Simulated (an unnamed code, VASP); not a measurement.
Two plane-wave programs on NiO

Contents of INCAR:

```
ALGO = Normal
EDIFF = 1E-7
EDIFFG = -0.01
ENCUT = 700
GGA = PE
GGA_COMPAT = F
IBRION = 2
ISIF = 3
ISMEAR = 0
ISPIN = 2
IVDW = 12
LASPH = T
LCHARG = F
LDAU = T
LDAUJ = 0 0
LDAUL = 2 -1
LDAUPRINT = 1
LDAUTYPE = 2
LDAUU = 8 0
LMAXMIX = 4
LORBIT = 11
LREAL = F
LWAVE = F
MAGMOM = -0.97 0
NELM = 200
NELMIN = 4
NSW = 60
PREC = Accurate
SIGMA = 0.1
```

KPOINTS

```
k-points
0
Gamma
  11 11 11
```

File POSCAR:

```
NiO
1.0
    0.0000000000      2.0859016414      2.0859016414
    2.0859016414      0.0000000000      2.0859016414
    2.0859016414      2.0859016414      0.0000000000
Ni O
1 1
Direct
    0.0000000000      0.0000000000      0.0000000000
    0.5000000000      0.5000000000      0.5000000000
```

The input input.yaml:

```yaml
crystal:
  lattice:
    - [0.0, 2.0859016414, 2.0859016414]
    - [2.0859016414, 0.0, 2.0859016414]
    - [2.0859016414, 2.0859016414, 0.0]
  atoms:
    - { symbol: Ni, position: [0.0, 0.0, 0.0], spin: -0.97 }
    - { symbol: O, position: [0.5, 0.5, 0.5] }
hamiltonian:
  xc: pbe
  pseudopotentials: { kind: paw }
  dispersion: d3bj
  hubbard: { sites: [{ species: Ni, l: d, u_eff: 8.0 }], double_counting: fll }
magnetization:
  spin_polarized: true
kpoints:
  mp_grid: { grid: [11, 11, 11] }
scf:
  occupations: { method: gaussian, width: 0.1 }
output:
  forces: true
  stress: true
relax:
  f_tol: 0.01
  max_steps: 40
  cell: { stress_tol: 0.05 }
```

Alike in both runs: task relaxation of cell and atoms; functional PBE; dispersion D3(BJ); k mesh 11 × 11 × 11; occupations gaussian, width 0.1 eV; collinear spin; Hubbard terms Ni d U = 8.0 eV.

```csv
,VASP,unnamed code
version,VASP 6.6.1,unnamed code
potentials or method,"VASP PAW PBE potentials, release 64 (Ni_sv_GW, O)",unnamed-code PAW
plane-wave cutoff (eV),700,420
valence electrons in the cell,24,24
```

|  | VASP | unnamed code | unnamed code less VASP |
| --- | --- | --- | --- |
| net moment per atom (μB) | 1.00 | 1.00 | 0.000 |
| size of the moment on the site where the two differ most (μB) | 1.83 | 1.77 | -0.061 |
| relaxed volume (Å³/atom) | 9.44 | 9.59 | +0.153 |
| relaxed length of the cell vector where the two differ most in proportion (Å) | 2.989 | 3.005 | +0.0161 |

Site moments also hang on the region over which each program counts them. The programs project onto different local orbitals, so the same U acts differently, and such runs can settle in different states.

Noted on the unnamed code's run: the magnetic or orbital state may not be the lowest; odd divisions of the mesh miss points on the zone boundary, where band edges often lie, so the gap on the mesh can be too wide; the plane-wave basis is chosen anew once the cell has moved, so the energies of steps on either side of that aren't comparable.

Cost of the runs:

- unnamed code: 12 s of wall time on 1 thread of an AMD EPYC 9B45 (Zen 5), started by `dft run input.yaml --threads 1 --pin off --max-ram 2560MiB --backend cpu --events-out ev --progress --plain --runs-dir out`.

Each run was timed once on a host shared with other jobs, which can slow it. The unnamed code's time covers its whole relaxation, of 8 steps. The unnamed code was a development build.
